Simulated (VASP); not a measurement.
# Li2SnHgTe4 (I-42m) in VASP: a series of runs, part 2 of 2

VASP 6.6.1. Earlier steps stand in the parts before.

## Step 4: Single point, PBE

This run uses another cell than the first one, of 32.98 Å³/atom.

Contents of INCAR:

```
SYSTEM = Li2SnHgTe4
  PREC = Accurate
  ENCUT = 520
  EDIFF = 1E-7
  ISMEAR = 0
  SIGMA = 0.01
  LREAL = .FALSE.
  LASPH = .TRUE.
  NELM = 80
  ALGO = Normal
  ISIF = 2
  LWAVE = .FALSE.
  LCHARG = .FALSE.
  GGA = PE
  NBANDS = 38
```

Contents of KPOINTS:

```
regular mesh
0
G
  6 6 6
  0 0 0
```

Contents of POSCAR:

```
Li2SnHgTe4
1.0
   -3.2031139620      3.2031139620      6.4294680175
    3.2031139620     -3.2031139620      6.4294680175
    3.2031139620      3.2031139620     -6.4294680175
Li Hg Sn Te
2 1 1 4
Direct
    0.7500000000      0.2500000000      0.5000000000
    0.2500000000      0.7500000000      0.5000000000
    0.0000000000      0.0000000000      0.0000000000
    0.5000000000      0.5000000000      0.0000000000
    0.8742190577      0.8742190577      0.4873468184
    0.1257809423      0.6131277607      0.0000000000
    0.6131277607      0.1257809423      0.0000000000
    0.3868722393      0.3868722393      0.5126531816
```

Potentials or basis: VASP PAW PBE potentials, release 64 (Li_sv, Hg, Sn_d, Te).

Run with:

```sh
cat potpaw_PBE.64/Li_sv/POTCAR potpaw_PBE.64/Hg/POTCAR potpaw_PBE.64/Sn_d/POTCAR potpaw_PBE.64/Te/POTCAR > POTCAR
mpirun -np 1 vasp_std > vasp.out
```

OUTCAR:

```text
SYSTEM = Li2SnHgTe4
   PREC = Accurate
   ENCUT = 520
   EDIFF = 1E-7
   ISMEAR = 0
   LREAL = .FALSE.
   LASPH = .TRUE.
   NELM = 80
   ISIF = 2
   GGA = PE

 ion  position               nearest neighbor table
   1  0.750  0.250  0.500-   5 2.74   6 2.74   7 2.74   8 2.74
   2  0.250  0.750  0.500-   5 2.74   7 2.74   6 2.74   8 2.74
   3  0.000  0.000  0.000-   8 2.87   6 2.87   7 2.87   5 2.87
   4  0.500  0.500  0.000-   8 2.77   7 2.77   6 2.77   5 2.77
   5  0.874  0.874  0.487-   1 2.74   2 2.74   4 2.77   3 2.87
   6  0.126  0.613  0.000-   2 2.74   1 2.74   4 2.77   3 2.87
   7  0.613  0.126  0.000-   1 2.74   2 2.74   4 2.77   3 2.87
   8  0.387  0.387  0.513-   1 2.74   2 2.74   4 2.77   3 2.87

  LATTYP: Found a body centered tetragonal cell.
 ALAT       =     6.4062279240
 C/A-ratio  =     2.0072554688

  Lattice vectors:

 A1 = (  -3.2031139620,   3.2031139620,   6.4294680175)
 A2 = (   3.2031139620,  -3.2031139620,   6.4294680175)
 A3 = (   3.2031139620,   3.2031139620,  -6.4294680175)

Analysis of symmetry for initial positions (statically):
=====================================================================
 Subroutine PRICEL returns:
 Original cell was already a primitive cell.

 Routine SETGRP: Setting up the symmetry group for a
 body centered tetragonal supercell.

 Subroutine GETGRP returns: Found  8 space group operations
 (whereof  8 operations were pure point group operations)
 out of a pool of 16 trial point group operations.

The static configuration has the point symmetry D_2d.

Analysis of symmetry for dynamics (positions and initial velocities):
=====================================================================
 Subroutine PRICEL returns:
 Original cell was already a primitive cell.

 Routine SETGRP: Setting up the symmetry group for a
 body centered tetragonal supercell.

 Subroutine GETGRP returns: Found  8 space group operations
[... 139 lines left out ...]
   LORBIT       =      0    0 simple, 1 ext, 2 COOP (PROOUT), +10 PAW based schemes
   GGA     = PE    functional components
   LHFCALC =     F    Hartree Fock is set to
   AEXX    =    0.0000 exact exchange contribution
   IVDW    =     0    specifies the selected vdW correction
   LEPSILON=     F    determine dielectric tensor
   LRPA    =     F    only Hartree local field effects (RPA)
 non-spin polarized calculation
 Gauss-broadening in eV      SIGMA  =   0.01
  energy-cutoff  :      520.00
  volume of cell :      263.86
 maximum number of plane-waves:      7126
 NGX is ok and might be reduce to    60

 number of electron      55.9999991 magnetization

 Free energy of the ion-electron system (eV)
  ---------------------------------------------------
  ext. energy  EPLUGINS =         0.00000000
  ---------------------------------------------------
  free energy    TOTEN  =       -24.28580931 eV

  energy without entropy =      -24.28580931  energy(sigma->0) =      -24.28580931

 E-fermi :   2.7675     XC(G=0):  -8.1238

 val. band max:        2.6680558026   @ k =   0.0000   0.0000   0.0000
 cond. band min:       3.2154986517   @ k =   0.0000   0.0000   0.0000
 fundamental gap:      0.5474428491
 Fermi energy:         2.7675215702

 k-point     1 :       0.0000    0.0000    0.0000
  band No.  band energies     occupation
      1     -42.5731      2.00000
      2     -42.5729      2.00000
      3     -18.8430      2.00000
      4     -18.8430      2.00000
      5     -18.8364      2.00000
      6     -18.8030      2.00000
[... 973 lines left out ...]
     37       7.9135      0.00000
     38       8.3400      0.00000

 [... further k-points ...]

------------------------ aborting loop because EDIFF is reached ----------------------------------------

  FORCE on cell =-STRESS in cart. coord.  units (eV):
  Direction    XX          YY          ZZ          XY          YZ          ZX
  --------------------------------------------------------------------------------------
  -------------------------------------------------------------------------------------
  Total        1.4861907      1.4861907      1.5621127      0.0000000      0.0000000     -0.0000000
  in kB        9.0241291      9.0241291      9.4851266      0.0000000      0.0000000     -0.0000000
  external PRESSURE =       9.1777950 kB  Pullay stress =       0.0000000 kB

 VOLUME and BASIS-vectors are now :
 -----------------------------------------------------------------------------
  energy-cutoff  :      520.00
  volume of cell :      263.86
      direct lattice vectors                 reciprocal lattice vectors
    -3.203113962  3.203113962  6.429468017     0.000000000  0.156098099  0.077766932
     3.203113962 -3.203113962  6.429468017     0.156098099  0.000000000  0.077766932
     3.203113962  3.203113962 -6.429468017     0.156098099  0.156098099  0.000000000

 POSITION                                       TOTAL-FORCE (eV/Angst)
 -----------------------------------------------------------------------------------
     -0.00000      3.20311      3.21473         0.000000      0.000000      0.000000
      3.20311     -0.00000      3.21473         0.000000      0.000000      0.000000
      0.00000      0.00000      0.00000         0.000000      0.000000      0.000000
      0.00000      0.00000      6.42947         0.000000      0.000000      0.000000
      1.56103      1.56103      8.10815         0.046541      0.046541      0.196610
      1.56103     -1.56103      4.75079         0.046541     -0.046541     -0.196610
     -1.56103      1.56103      4.75079        -0.046541      0.046541     -0.196610
      1.64209      1.64209      1.67868        -0.046541     -0.046541      0.196610
 -----------------------------------------------------------------------------------
    total drift:                               -0.000003     -0.000003     -0.000003

  FREE ENERGIE OF THE ION-ELECTRON SYSTEM (eV)
  ---------------------------------------------------
  free  energy   TOTEN  =       -24.2858093110 eV

  energy  without entropy=      -24.2858093110  energy(sigma->0) =      -24.28580931
```

stdout:

```text
POSCAR found type information on POSCAR LiHgSnTe
 POSCAR found :  4 types and       8 ions
 scaLAPACK will be used
 LDA part: xc-table for (Slater+PW92), standard interpolation
 POSCAR, INCAR and KPOINTS ok, starting setup
 FFT: planning ... GRIDC
 FFT: planning ... GRID_SOFT
 FFT: planning ... GRID
 WAVECAR not read
 entering main loop
```

Wall time 6.4 min (1 thread of AMD EPYC 9R14 (Zen 4), shared host); peak memory 0.67 GiB.

What came out:

| Item | Value |
| --- | --- |
| Free energy | -24.2858 eV |
| Largest force | 0.207 eV/Å |
| Band gap on the k mesh | 0.55 eV |

Forces on the atoms (eV/Å):
```
Li   0.000  0.000  0.000
Li   0.000  0.000  0.000
Hg   0.000  0.000  0.000
Sn   0.000  0.000  0.000
Te   0.047  0.047  0.197
Te   0.047 -0.047 -0.197
Te  -0.047  0.047 -0.197
Te  -0.047 -0.047  0.197
```

Levels at points of the mesh, in eV from the valence-band top:
```tsv
k point	band 24	band 25	band 26	band 27	band 28	band 29	band 30	band 31	band 32	band 33
(0.00, 0.00, 0.00)	-1.41	-1.41	-0.16	0.00	0.00	0.55	2.34	2.90	3.68	3.68
(0.50, 0.00, 0.00)	-1.16	-1.05	-0.93	-0.76	-0.60	1.79	2.72	3.26	3.50	4.35
(0.50, 0.50, 0.00)	-0.92	-0.77	-0.49	-0.37	-0.31	0.62	1.91	3.62	3.80	4.33
(0.50, 0.50, 0.50)	-1.13	-0.99	-0.99	-0.69	-0.69	1.19	1.94	2.52	2.52	2.61
```

Caveat: the cutoff is under 1.25 times the usual one of these potentials, so pressure, stress and relaxed cells hold a basis-set (Pulay) error; spin-orbit coupling is left out, which moves the levels of the heavy elements.

## Step 5: Overview

```tsv
cell	gap on the mesh (eV)	largest force (eV/Å)
a = 7.730 Å, angles 131.5, 131.5, 71.0°, 8 atoms, atomic positions A	0.60	0.29
a = 7.812 Å, angles 131.5, 131.5, 71.0°, 8 atoms, atomic positions A	0.54	0.14
a = 7.865 Å, angles 131.9, 131.9, 70.3°, 8 atoms, atomic positions B	0.55	0.21
```

Alike in all rows: task single point; level PBE; potentials or basis VASP PAW PBE potentials, release 64 (Li_sv, Hg, Sn_d, Te); no spin polarisation; k mesh 6 × 6 × 6; cutoff (eV) 520; smearing gaussian 0.01 eV.

Caveats: the cutoff is under 1.25 times the usual one of these potentials, so pressure, stress and relaxed cells hold a basis-set (Pulay) error; spin-orbit coupling is left out, which moves the levels of the heavy elements.

Absolute energies hang on the potentials; compare differences alone.
